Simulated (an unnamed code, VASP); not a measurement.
## Two plane-wave programs on Rb3Mg

INCAR

```
SYSTEM = Rb3Mg
ALGO = Normal
EDIFF = 1E-7
ENCUT = 520
GGA = PE
ISIF = 2
ISMEAR = -1
LASPH = .TRUE.
LCHARG = .FALSE.
LREAL = .FALSE.
LWAVE = .FALSE.
NBANDS = 22
NELM = 100
PREC = Accurate
SIGMA = 0.1
```

File KPOINTS:

```
k-points
0
G
  5 5 5
  0 0 0
```

Contents of POSCAR:

```
Rb3Mg
1.0
   -3.1983213421      3.1983213421      6.1320770733
    3.1983213421     -3.1983213421      6.1320770733
    3.1983213421      3.1983213421     -6.1320770733
Rb Mg
3 1
Direct
    0.5000000000      0.5000000000      0.0000000000
    0.7500000000      0.2500000000      0.5000000000
    0.2500000000      0.7500000000      0.5000000000
    0.0000000000      0.0000000000      0.0000000000
```

Input for the unnamed code:

```yaml
crystal:
  lattice:
    - [-3.198321342098415, 3.198321342098415, 6.132077073267646]
    - [3.198321342098415, -3.198321342098415, 6.132077073267646]
    - [3.198321342098415, 3.198321342098415, -6.132077073267646]
  atoms:
    - { symbol: Rb, position: [0.5, 0.5, 0.0] }
    - { symbol: Rb, position: [0.75, 0.25, 0.5] }
    - { symbol: Rb, position: [0.25, 0.75, 0.5] }
    - { symbol: Mg, position: [0.0, 0.0, 0.0] }
basis:
  ecutwfc: 420.0
kpoints:
  mp_grid:
    grid: [5, 5, 5]
hamiltonian:
  xc: pbe
scf:
  occupations:
    method: fermi_dirac
    width: 0.1
output:
  stress: true
```

Alike in both runs: task single point; functional PBE; k mesh 5 × 5 × 5; occupations fermi-dirac, width 0.1 eV; no spin polarisation.

```csv
,VASP,unnamed code
version,VASP 6.6.1,unnamed code
potentials or method,"VASP PAW PBE potentials, release 64 (Rb_sv, Mg), cutoff 520 eV","plane waves, PAW"
valence electrons in the cell,29,37
```

|  | VASP | unnamed code | unnamed code less VASP |
| --- | --- | --- | --- |
| pressure (GPa) | 0.2 | 0.2 | 0.00 |
| traceless stress, the component that is largest in VASP (GPa) | -0.06 | -0.06 | 0.000 |

VASP's potentials hold 29 valence electrons a cell and the unnamed code's 37, so a difference there can come from the potentials and not from the codes.
